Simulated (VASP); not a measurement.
# I (Fmmm) in VASP: settings compared

The runs below take I through single point, relaxation of cell and atoms, with PBE, revPBE, LDA.

All numbers are computed with VASP 6.6.1; they aren't measurements. Logs are shortened: lines on timing, memory, paths and dates and some standing lists are left out, and cuts for length are marked.

## Step 1: The cell of the first run

The structure is orthorhombic, space group Fmmm (No. 69). The conventional cell has a = 4.384 Å, b = 4.731 Å, c = 7.820 Å, α = 90.00°, β = 90.00°, γ = 90.00°. I (site symmetry mmm) has 4 I at 3.23 Å within 4.2 Å.

## Step 2: Single point, PBE

Contents of INCAR:

```
SYSTEM = I
PREC = Accurate
ENCUT = 520
EDIFF = 1E-7
ISMEAR = 0
SIGMA = 0.013000000000000001
LREAL = .False.
LASPH = .True.
NELM = 80
ALGO = Normal
ISIF = 2
LWAVE = .False.
LCHARG = .True.
GGA = PE
LELF = .True.
LVHAR = .True.
NBANDS = 10
```

Contents of KPOINTS:

```
regular mesh
0
Gamma
  9 9 9
  0 0 0
```

Contents of POSCAR:

```
I
1.0
    0.0000000000      2.3656004428      3.9098401324
    2.1922454667      0.0000000000      3.9098401324
    2.1922454667      2.3656004428      0.0000000000
I
1
Direct
    0.0000000000      0.0000000000      0.0000000000
```

Potentials or basis: VASP PAW PBE potentials, release 64 (I).

Launch:

```sh
cat potpaw_PBE.64/I/POTCAR > POTCAR
mpirun -np 1 vasp_std > vasp.out
```

OUTCAR:

```text
SYSTEM = I
   PREC = Accurate
   ENCUT = 520
   EDIFF = 1E-7
   ISMEAR = 0
   LREAL = .False.
   LASPH = .True.
   NELM = 80
   ISIF = 2
   GGA = PE

 ion  position               nearest neighbor table
   1  0.000  0.000  0.000-

  LATTYP: Found a face centered orthorhombic cell.
 ALAT       =     4.3844909334
 B/A-ratio  =     1.0790764441
 C/A-ratio  =     1.7834864717

  Lattice vectors:

 A1 = (   0.0000000000,   2.3656004428,   3.9098401324)
 A2 = (   2.1922454667,   0.0000000000,   3.9098401324)
 A3 = (   2.1922454667,   2.3656004428,   0.0000000000)

Analysis of symmetry for initial positions (statically):
=====================================================================
 Subroutine PRICEL returns:
 Original cell was already a primitive cell.

 Routine SETGRP: Setting up the symmetry group for a
 face centered orthorhombic supercell.

 Subroutine GETGRP returns: Found  8 space group operations
 (whereof  8 operations were pure point group operations)
 out of a pool of  8 trial point group operations.

The static configuration has the point symmetry D_2h.

Analysis of symmetry for dynamics (positions and initial velocities):
=====================================================================
 Subroutine PRICEL returns:
 Original cell was already a primitive cell.

 Routine SETGRP: Setting up the symmetry group for a
 face centered orthorhombic supercell.

 Subroutine GETGRP returns: Found  8 space group operations
 (whereof  8 operations were pure point group operations)
 out of a pool of  8 trial point group operations.

The dynamic configuration has the point symmetry D_2h.

 Subroutine INISYM returns: Found  8 space group operations
 (whereof  8 operations are pure point group operations),
 and found     1 'primitive' translations

----------------------------------------------------------------------------------------

                                     Primitive cell

  volume of cell :      40.5527

  direct lattice vectors                    reciprocal lattice vectors
     0.000000000  2.365600443  3.909840132    -0.228076649  0.211362828  0.127882467
     2.192245467  0.000000000  3.909840132     0.228076649 -0.211362828  0.127882467
     2.192245467  2.365600443  0.000000000     0.228076649  0.211362828 -0.127882467

  length of vectors
     4.569782852  4.482498193  3.225214046     0.336224818  0.336224818  0.336224818

  position of ions in fractional coordinates (direct lattice)
     0.000000000  0.000000000  0.000000000

  ion indices of the primitive-cell ions
   primitive index   ion index
                 1           1

----------------------------------------------------------------------------------------

 KPOINTS: regular mesh

Automatic generation of k-mesh.
 Grid dimensions read from file:
 generate k-points for:    9    9    9

 Generating k-lattice:

  Cartesian coordinates                     Fractional coordinates (reciprocal lattice)
    -0.025341850  0.023484759  0.014209163     0.111111111  0.000000000  0.000000000
     0.025341850 -0.023484759  0.014209163     0.000000000  0.111111111  0.000000000
     0.025341850  0.023484759 -0.014209163     0.000000000  0.000000000  0.111111111

  Length of vectors
     0.037358313  0.037358313  0.037358313

  Shift w.r.t. Gamma in fractional coordinates (k-lattice)
     0.000000000  0.000000000  0.000000000

 Subroutine IBZKPT returns following result:
 ===========================================

 Found    125 irreducible k-points:

 Following reciprocal coordinates:
            Coordinates               Weight
  0.000000  0.000000  0.000000      1.000000
  0.111111  0.000000  0.000000      8.000000
  0.222222  0.000000  0.000000      8.000000
  0.333333  0.000000  0.000000      8.000000
  0.444444  0.000000  0.000000      8.000000
  0.111111  0.111111  0.000000      2.000000
[... 16 lines left out ...]
 -0.333333  0.333333 -0.000000      4.000000
  0.444444  0.444444  0.000000      2.000000
 [... further k-points ...]
   k-points           NKPTS =    125   k-points in BZ     NKDIM =    125   number of bands    NBANDS=     10
   number of dos      NEDOS =    301   number of ions     NIONS =      1
   total plane-waves  NPLWV =  31104
   dimension x,y,z NGX =    36 NGY =   36 NGZ =   24
   dimension x,y,z NGXF=    72 NGYF=   72 NGZF=   48
   ions per type =               1
   NGX,Y,Z   is equivalent  to a cutoff of  13.10, 13.35, 12.37 a.u.
   NGXF,Y,Z  is equivalent  to a cutoff of  26.19, 26.70, 24.74 a.u.
 SYSTEM =  I
   PREC   = accura    normal or accurate (medium, high low for compatibility)
   ISTART =      0    job   : 0-new  1-cont  2-samecut
   ICHARG =      2    charge: 1-file 2-atom 10-const
   ISPIN  =      1    spin polarized calculation?
   LNONCOLLINEAR =      F non collinear calculations
   LSORBIT =      F    spin-orbit coupling
   LASPH  =      T    aspherical Exc in radial PAW
   ENCUT  =  520.0 eV  38.22 Ry    6.18 a.u.   8.50  8.33  6.00*2*pi/ulx,y,z
   NELM   =     80;   NELMIN=  2; NELMDL= -5     # of ELM steps
   EDIFF  = 0.1E-06   stopping-criterion for ELM
   LREAL  =      F    real-space projection
   EDIFFG = 0.1E-05   stopping-criterion for IOM
   NSW    =      0    number of steps for IOM
   IBRION =     -1    ionic relax: 0-MD 1-quasi-New 2-CG
   NFREE  =      0    steps in history (QN), initial steepest desc. (CG)
   ISIF   =      2    stress and relaxation
   ISYM   =      2    0-nonsym 1-usesym 2-fastsym
   POTIM  = 0.5000    time-step for ionic-motion
   TEBEG  =    0.0;   TEEND  =   0.0 temperature during run
   PSTRESS=    0.0 pullay stress
   NELECT =       7.0000    total number of electrons
   NUPDOWN=      -1.0000    fix difference up-down
   EMIN   =  10.00;   EMAX   =-10.00  energy-range for DOS
   EFERMI =   0.00;   METHOD = LEGACY
   ISMEAR =     0;   SIGMA  =   0.01  broadening in eV -4-tet -1-fermi 0-gaus
   EFERMI_NEDOS =   21; number of points for ismear=-14 and -15
   IALGO  =     38    algorithm
   IMIX   =      4    mixing-type and parameters
     AMIX     =   0.40;   BMIX     =  1.00
     AMIX_MAG =   1.60;   BMIX_MAG =  1.00
  volume/ion in A,a.u.               =      40.55       273.66
  Fermi-wavevector in a.u.,A,eV,Ry     =   0.911523  1.722529 11.304731  0.830874
  Thomas-Fermi vector in A             =   2.035812
   LORBIT       =      0    0 simple, 1 ext, 2 COOP (PROOUT), +10 PAW based schemes
   GGA     = PE    functional components
   LHFCALC =     F    Hartree Fock is set to
   AEXX    =    0.0000 exact exchange contribution
   IVDW    =     0    specifies the selected vdW correction
   LEPSILON=     F    determine dielectric tensor
   LRPA    =     F    only Hartree local field effects (RPA)
 non-spin polarized calculation
 Gauss-broadening in eV      SIGMA  =   0.01
  energy-cutoff  :      520.00
  volume of cell :       40.55
 maximum number of plane-waves:      1109
 NGX is ok and might be reduce to    36

 number of electron       7.0000000 magnetization

 Free energy of the ion-electron system (eV)
  ---------------------------------------------------
  ext. energy  EPLUGINS =         0.00000000
  ---------------------------------------------------
  free energy    TOTEN  =        -1.38909527 eV

  energy without entropy =       -1.38900761  energy(sigma->0) =       -1.38905144

 E-fermi :   3.4930     XC(G=0):  -8.2598

 val. band max:        3.4762772396   @ k =   0.4444   0.3333   0.1111
 cond. band min:       3.4940612602   @ k =  -0.2222   0.0000   0.1111
 fundamental gap:      0.0177840206
 Fermi energy:         3.4930138903

 k-point     1 :       0.0000    0.0000    0.0000
  band No.  band energies     occupation
      1     -10.3837      2.00000
      2       1.5530      2.00000
      3       4.2730      0.00000
      4       4.5465      0.00000
      5       8.0361      0.00000
      6      10.9728      0.00000
      7      11.7009      0.00000
      8      15.6111      0.00000
      9      15.9271      0.00000
     10      15.9288      0.00000

 k-point     2 :       0.1111    0.0000    0.0000
  band No.  band energies     occupation
      1     -10.2526      2.00000
      2       1.5497      2.00000
      3       3.2980      2.00000
      4       4.5031      0.00000
      5       8.3987      0.00000
      6      11.3600      0.00000
      7      12.7353      0.00000
      8      13.4643      0.00000
      9      15.9172      0.00000
     10      16.6177      0.00000

 k-point     3 :       0.2222    0.0000    0.0000
  band No.  band energies     occupation
      1      -9.8864      2.00000
      2       1.2216      2.00000
      3       1.6737      2.00000
      4       4.7115      0.00000
      5       9.1320      0.00000
      6      11.5837      0.00000
      7      11.7870      0.00000
      8      15.4237      0.00000
      9      16.3478      0.00000
     10      17.0562      0.00000

 k-point     4 :       0.3333    0.0000    0.0000
  band No.  band energies     occupation
      1      -9.3880      2.00000
      2      -0.4917      2.00000
      3       1.6835      2.00000
      4       4.9828      0.00000
      5       8.9822      0.00000
      6      11.8404      0.00000
      7      12.2069      0.00000
      8      15.5815      0.00000
      9      17.0841      0.00000
     10      17.6721      0.00000

 k-point     5 :       0.4444    0.0000    0.0000
  band No.  band energies     occupation
      1      -8.9892      2.00000
      2      -1.5618      2.00000
      3       1.7535      2.00000
      4       5.1783      0.00000
      5       8.3727      0.00000
      6      12.5414      0.00000
      7      13.5736      0.00000
      8      15.2933      0.00000
      9      16.2235      0.00000
     10      16.6156      0.00000

 k-point     6 :       0.1111    0.1111    0.0000
  band No.  band energies     occupation
      1     -10.3563      2.00000
      2       1.2148      2.00000
      3       4.2457      0.00000
      4       4.5217      0.00000
      5       8.6449      0.00000
      6      10.9010      0.00000
      7      11.5551      0.00000
      8      15.8270      0.00000
      9      16.1317      0.00000
     10      16.2804      0.00000
[... 183 lines left out ...]
 k-point    21 :       0.4444    0.3333    0.0000
  band No.  band energies     occupation
      1     -10.0473      2.00000
      2      -0.2358      2.00000
      3       3.1056      2.00000
      4       4.3285      0.00000
      5      10.8089      0.00000
      6      12.0409      0.00000
      7      12.8545      0.00000
      8      16.4746      0.00000
      9      18.0452      0.00000
     10      18.6656      0.00000

 k-point    22 :      -0.4444    0.3333   -0.0000
  band No.  band energies     occupation
      1      -9.6983      2.00000
      2       0.0310      2.00000
      3       1.1376      2.00000
      4       4.5585      0.00000
      5      11.1896      0.00000
      6      12.2023      0.00000
      7      14.4519      0.00000
      8      16.7502      0.00000
      9      17.2247      0.00000
     10      17.5318      0.00000

 k-point    23 :      -0.3333    0.3333   -0.0000
  band No.  band energies     occupation
      1      -9.2609      2.00000
      2      -0.5828      2.00000
      3       0.6170      2.00000
      4       4.8856      0.00000
      5      10.8554      0.00000
      6      11.7810      0.00000
      7      13.9338      0.00000
      8      15.8754      0.00000
      9      17.7408      0.00000
     10      18.0819      0.00000

 k-point    24 :       0.4444    0.4444    0.0000
  band No.  band energies     occupation
      1     -10.1433      2.00000
      2      -0.5177      2.00000
      3       4.0564      0.00000
      4       4.3500      0.00000
      5      10.4656      0.00000
      6      10.8053      0.00000
      7      13.8618      0.00000
      8      18.2933      0.00000
      9      18.3767      0.00000
     10      18.5667      0.00000

 [... further k-points ...]

------------------------ aborting loop because EDIFF is reached ----------------------------------------

  FORCE on cell =-STRESS in cart. coord.  units (eV):
  Direction    XX          YY          ZZ          XY          YZ          ZX
  --------------------------------------------------------------------------------------
  -------------------------------------------------------------------------------------
  Total        0.0993061      0.0189261      0.1922464     -0.0000000      0.0000000      0.0000000
  in kB        3.9234377      0.7477411      7.5953760     -0.0000000      0.0000000      0.0000000
  external PRESSURE =       4.0888516 kB  Pullay stress =       0.0000000 kB

 VOLUME and BASIS-vectors are now :
 -----------------------------------------------------------------------------
  energy-cutoff  :      520.00
  volume of cell :       40.55
      direct lattice vectors                 reciprocal lattice vectors
     0.000000000  2.365600443  3.909840132    -0.228076649  0.211362828  0.127882467
     2.192245467  0.000000000  3.909840132     0.228076649 -0.211362828  0.127882467
     2.192245467  2.365600443  0.000000000     0.228076649  0.211362828 -0.127882467

 POSITION                                       TOTAL-FORCE (eV/Angst)
 -----------------------------------------------------------------------------------
      0.00000      0.00000      0.00000        -0.000000      0.000000      0.000000
 -----------------------------------------------------------------------------------
    total drift:                                0.000000      0.000000      0.000000

  FREE ENERGIE OF THE ION-ELECTRON SYSTEM (eV)
  ---------------------------------------------------
  free  energy   TOTEN  =        -1.3890952656 eV

  energy  without entropy=       -1.3890076100  energy(sigma->0) =       -1.38905144
```

Run time: 23 s. Hardware: 1 thread of Intel Xeon 6975P-C (Granite Rapids), shared host; peak memory 0.2 GiB.

What came out:

```
Free energy            : -1.3891 eV
Pressure               : 0.4 GPa
Band gap on the k mesh : zero (an odd number of electrons rules out a gap without spin polarisation)
```

Stress tensor (GPa, compression positive):
```
0.39 0.00 0.00
0.00 0.07 0.00
0.00 0.00 0.76
```

Levels at points of the mesh, in eV from the Fermi level:
| k point | band 1 | band 2 | band 3 | band 4 | band 5 | band 6 | band 7 | band 8 |
| --- | --- | --- | --- | --- | --- | --- | --- | --- |
| (0.00, 0.00, 0.00) | -13.88 | -1.94 | 0.78 | 1.05 | 4.54 | 7.48 | 8.21 | 12.12 |

Caveat: spin-orbit coupling is left out, which moves the levels of the heavy elements; an odd number of electrons without spin polarisation forces a metal; a magnetic or distorted state may lie lower.

## Step 3: Single point, PBE

Contents of INCAR:

```
ALGO = Normal
EDIFF = 1E-7
ENCUT = 520
GGA = PE
ISIF = 2
ISMEAR = 0
LASPH = True
LCHARG = True
LELF = True
LREAL = False
LVHAR = True
LWAVE = False
NBANDS = 10
NELM = 80
PREC = Accurate
SIGMA = 0.027000000000000003
```

Contents of KPOINTS:

```
k-points
0
Gamma
  9 9 9
```

POSCAR is that of step 2.

Potentials or basis: VASP PAW PBE potentials, release 64 (I).

Launch:

```sh
cat potpaw_PBE.64/I/POTCAR > POTCAR
mpirun -np 1 vasp_std > vasp.out
```

Wall time 20 s (1 thread of Intel Xeon 6975P-C (Granite Rapids), shared host); peak memory 0.2 GiB.

It converged, with:

* Free energy: -1.3892 eV
* Pressure: 0.4 GPa
* Band gap on the k mesh: zero (an odd number of electrons rules out a gap without spin polarisation)

Stress tensor (GPa, compression positive):
```
0.36 0.00 0.00
0.00 0.10 0.00
0.00 0.00 0.76
```

Levels at points of the mesh, in eV from the Fermi level:
```tsv
k point	band 2	band 3	band 4	band 5	band 6	band 7
(0.00, 0.00, 0.00)	-1.94	0.78	1.05	4.54	7.48	8.21
```

Caveat: spin-orbit coupling is left out, which moves the levels of the heavy elements; an odd number of electrons without spin polarisation forces a metal; a magnetic or distorted state may lie lower.

## Step 4: Relaxation of cell and atoms, revPBE

Contents of INCAR:

```
SYSTEM = I
PREC = Accurate
ENCUT = 600
EDIFF = 1E-7
ISMEAR = -1
SIGMA = 0.05
LREAL = .False.
LASPH = .True.
NELM = 80
ALGO = Normal
ISIF = 3
LWAVE = .False.
LCHARG = .False.
GGA = RE
IBRION = 2
NSW = 80
EDIFFG = -0.02
```

Contents of KPOINTS:

```
regular mesh
0
Gamma
  9 9 9
  0 0 0
```

POSCAR is that of step 3.

Launch:

```sh
cat potpaw_PBE.64/I/POTCAR > POTCAR
mpirun -np 1 vasp_std > vasp.out
```

Wall time 6.2 min (1 thread of Intel Xeon 6975P-C (Granite Rapids), shared host); peak memory 0.22 GiB.

The run converged. Its results:

| Property | Result |
| --- | --- |
| Free energy | -1.1757 eV |
| Relaxed volume | 66.87 Å³/atom |
| Relaxed cell | a = 6.672 Å, b = 6.676 Å, c = 3.268 Å, α = 75.77°, β = 75.88°, γ = 28.34° |
| Space group after relaxing (to 0.1 Å) | I4/mmm (No. 139) |
| Energy gained by relaxing | 69.4 meV/atom |
| Ionic steps | 15 |
| Pressure after relaxing | 0.0 GPa |
| Band gap on the k mesh | zero (an odd number of electrons rules out a gap without spin polarisation) |

Step by step:
```tsv
step	energy change (eV)	largest force (eV/Å)	pressure (GPa)	volume (Å³)
1	0.0000	0.0000	1.44	40.55
2	-0.0126	0.0000	0.31	42.72
3	-0.0141	0.0000	-0.24	44.06
4	-0.0252	0.0000	-0.21	45.28
5	-0.0478	0.0000	-0.06	48.87
6	-0.0652	0.0000	0.29	55.79
7	-0.0660	0.0000	0.39	57.65
8	-0.0623	0.0000	-0.61	64.09
9	-0.0680	0.0000	-0.03	59.94
10	-0.0680	0.0000	-0.03	59.89
11	-0.0683	0.0000	-0.03	60.60
12	-0.0689	0.0000	-0.04	62.74
13	-0.0693	0.0000	-0.06	67.00
14	-0.0663	0.0000	0.47	65.84
15	-0.0694	0.0000	0.00	66.87
```

Final structure:
```
CELL_PARAMETERS angstrom
0.00000 2.30606 6.26116
2.31551 0.00000 6.26116
2.31551 2.30606 0.00000
ATOMIC_POSITIONS crystal
I 0.00000 0.00000 0.00000
```

Levels at points of the mesh, in eV from the Fermi level:
```
           k point  band 2  band 3  band 4  band 5  band 6  band 7
(0.00, 0.00, 0.00)   -2.85    0.71    0.72    4.01    7.22    7.72
```

Caveat: the volume moved by over 15 % at a fixed basis, so the end points are rough; the PAW data sets were made with another functional, which shifts forces and pressure a little; spin-orbit coupling is left out, which moves the levels of the heavy elements; an odd number of electrons without spin polarisation forces a metal; a magnetic or distorted state may lie lower.

[end of part 1 of 2]

The gap in the log of VASP goes by the Fermi energy; the results here count the filled bands.